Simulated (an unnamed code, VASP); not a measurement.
Two plane-wave programs on ScAl

```xyz
4
Lattice="2.2780 -5.3479 0.0369 2.1011 5.2750 0.0138 0.0442 -0.0083 3.7459" Properties=species:S:1:pos:R:3 pbc="T T T"
Sc    2.1977   -3.9739    0.9564
Sc    2.1411    3.8248    2.8137
Al    2.1226   -1.0404    0.9244
Al    2.1610    0.8941    2.8541
```

Change from the starting cell: kmesh displaced: [2, 2, 4] Gamma-centred.

Alike in both runs: task single point; functional PBEsol; k mesh 2 × 2 × 4; occupations gaussian, width 0.1 eV; no spin polarisation.

|  | VASP | unnamed code |
| --- | --- | --- |
| version | VASP 6.6.1 | unnamed code |
| potentials or method | VASP PAW PBE potentials, release 64 (Sc_sv, Al), cutoff 520 eV | scalar-relativistic, plane waves, PAW |
| valence electrons in the cell | 28 | 28 |

|  | VASP | unnamed code | unnamed code less VASP |
| --- | --- | --- | --- |
| gap on the k mesh at the Fermi level (eV) | none | none | - |
| pressure (GPa) | -3.4 | -3.5 | -0.10 |
| traceless stress, the component that is largest in VASP (GPa) | 3.12 | 3.10 | -0.015 |
| rms of the force components (eV/Å) | 0.296 | 0.295 | -0.0009 |

VASP's potentials were made for PBE, not for PBEsol. Atom by atom the forces differ by 0.001 eV/Å (rms over components). A gap of «none» marks a metal or a gap that the smearing closes. The functional is the same, so the differences come from potentials, cutoffs and numerics.

The k mesh is coarse, so the values compare programs but aren't converged.
